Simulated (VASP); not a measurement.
HgTe, 6 atoms in the cell. The structure is trigonal, space group P3_221 (No. 154). The conventional cell has a = 4.530 Å, b = 4.530 Å, c = 10.267 Å, α = 90.00°, β = 90.00°, γ = 120.00°. Within 3.7 Å of Hg (site symmetry 2) lie 6 Te at 2.76 to 3.63 Å. Within 3.7 Å of Te (site symmetry 2) lie 6 Hg at 2.76 to 3.63 Å. 

* Program: VASP 6.6.1
* Task: relaxation of cell and atoms
* Functional: PBE
* Dispersion: D3(BJ)
* Potentials or basis: VASP PAW PBE potentials, release 64 (Hg, Te)
* Cutoff: 600 eV
* k mesh: 12 × 12 × 4
* Occupations: gaussian, width 0.02 eV
* Spin: no spin polarisation
* Dipole correction: no
* Further INCAR settings: ALGO = Normal; EDIFF = 1e-06; IBRION = 2; EDIFFG = -0.01; NSW = 80; ISIF = 3

Potentials or basis: VASP PAW PBE potentials, release 64 (Hg, Te).

Launch:

```sh
$ cat potpaw_PBE.64/Hg/POTCAR potpaw_PBE.64/Te/POTCAR > POTCAR
$ mpirun -np 1 vasp_std > vasp.out
```

Hardware: 1 thread of Intel(R) Xeon(R) 6975P-C (Granite Rapids), on a shared host.

Task: How long does it take, and how much memory?

Result: It took 14 min on 1 thread of Intel(R) Xeon(R) 6975P-C (Granite Rapids), on a shared host, peak memory 0.63 GiB. Counts: scf iterations 70, k points 69, ion steps 11.
